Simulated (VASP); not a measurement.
Input of a VASP 6.6.1 run:

Contents of INCAR:

```
PREC = Accurate
ENCUT = 520
EDIFF = 1E-6
ISMEAR = 0
SIGMA = 0.03
LREAL = Auto
LASPH = T
NELM = 100
ALGO = Fast
ISIF = 2
LWAVE = F
LCHARG = F
GGA = PS
NBANDS = 66
```

The input KPOINTS:

```
regular mesh
0
Gamma
  8 6 2
```

Contents of POSCAR:

```
GaBAsN
1.0
    3.3712906222      0.0000000000      0.0000000000
    0.0000000000      4.7677249860      0.0000000000
    0.0000000000      0.0000000000     12.9842476174
B As Ga N
4 4 4 4
Direct
    0.0000000000     -0.0536955774     -0.0147229589
    0.5000000000      0.4505135841      0.1352206156
    1.0000000000     -0.0494864159      0.2542426136
    0.5000000000      0.4463044226      0.4041861882
    0.5000000000      0.2014426541      0.0058147371
    0.0000000000      0.7009514531      0.1239895191
    0.5000000000      0.2009514531      0.2654737101
    0.0000000000      0.7014426541      0.3836484921
    1.0000000000      0.0520900016      0.5184820754
    0.5000000000      0.5569988395      0.6314459664
    1.0000000000      0.0569988395      0.7580172628
    0.5000000000      0.5520900016      0.8709811538
    0.5000000000      0.2948738180      0.5100831575
    1.0000000000      0.7968252270      0.6391950949
    0.5000000000      0.2968252270      0.7502681343
    1.0000000000      0.7948738180      0.8793800717
```

Potentials or basis: VASP PAW PBE potentials, release 64 (B, As, Ga_d, N).

The run is started by

```console
$ cat potpaw_PBE.64/B/POTCAR potpaw_PBE.64/As/POTCAR potpaw_PBE.64/Ga_d/POTCAR potpaw_PBE.64/N/POTCAR > POTCAR
$ mpirun -np 1 vasp_std > vasp.out
```

Problem. Predict the pressure.

Solution. -5.6 GPa.

Problem. Predict the band gap on the k mesh.

Solution. 0.28 eV (least direct gap 0.29 eV).

Problem. Predict the largest force.

Solution. 0.052 eV/Å.

Forces in eV/Å, atoms in the order of the input:
```
B    0.000 -0.009 -0.003
B    0.000  0.005  0.004
B    0.000  0.005 -0.004
B    0.000 -0.009  0.003
As   0.000  0.008 -0.019
As   0.000  0.012 -0.018
As   0.000  0.012  0.018
As   0.000  0.008  0.019
Ga   0.000  0.000  0.016
Ga   0.000 -0.016 -0.008
Ga   0.000 -0.016  0.008
Ga   0.000  0.000 -0.016
N    0.000 -0.010  0.051
N    0.000  0.010 -0.002
N    0.000  0.010  0.002
N    0.000 -0.010 -0.051
```

Caveat: the PAW data sets were made with another functional, which shifts forces and pressure a little.

Timing: the PBEsol single point behind this (16 atoms in its input) needed 9.8 min (wall time) on one MPI rank of Intel Xeon 6975P-C (Granite Rapids). The host was shared, so the time is rough.
